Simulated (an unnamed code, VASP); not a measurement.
## One calculation of Si5H12O, two programs

```
CELL_PARAMETERS angstrom
15.00000 0.00000 0.00000
0.00000 15.00000 0.00000
0.00000 0.00000 15.00000
ATOMIC_POSITIONS crystal
Si 0.48731 0.51659 0.50018
Si 0.40450 0.42319 0.40409
Si 0.46593 0.46768 0.64839
Si 0.43434 0.66385 0.48667
Si 0.68279 0.45073 0.46300
O 0.59521 0.51675 0.47301
H 0.30816 0.42878 0.42940
H 0.41415 0.45149 0.30893
H 0.43359 0.32805 0.41168
H 0.51575 0.52509 0.71297
H 0.49616 0.37335 0.66038
H 0.36863 0.47255 0.66985
H 0.33750 0.66530 0.51075
H 0.48334 0.72535 0.54801
H 0.44442 0.69715 0.39320
H 0.70385 0.40788 0.55048
H 0.66486 0.37966 0.39547
H 0.75952 0.50656 0.43354
```

Alike in both runs: functional PBE; k mesh 1 × 1 × 1; occupations gaussian, width 0.02 eV; no spin polarisation.

The unnamed code relaxed the structure, and its values are those at the end. VASP's run is a single point on that final structure, the one shown.

|  | VASP | unnamed code |
| --- | --- | --- |
| version | VASP 6.6.1 | unnamed code |
| potentials or method | VASP PAW PBE potentials, release 64 (Si, O, H) | scalar-relativistic, plane waves, PAW |
| plane-wave cutoff (eV) | 520 | 420 |
| valence electrons in the cell | 38 | 38 |

```tsv
	VASP	unnamed code	unnamed code less VASP
gap on the k mesh at the Fermi level (eV)	4.46	4.46	-0.001
rms of the force components (eV/Å)	0.012	0.005	-0.0070
```

The unnamed code's warnings: xc potential rough in thin density.

How long it took:

- unnamed code: 109 s of wall time on 4 threads of an Intel Xeon Platinum 8259CL (Skylake/Cascade Lake), started by `dft run input.yaml --threads 4 --pin off --max-ram 20480MiB --backend cpu --events-out ev --progress --plain --runs-dir out`.

Each run was timed once on a shared host, so it is rough. The unnamed code's time covers its whole relaxation, of 10 steps. The unnamed code was a development build.
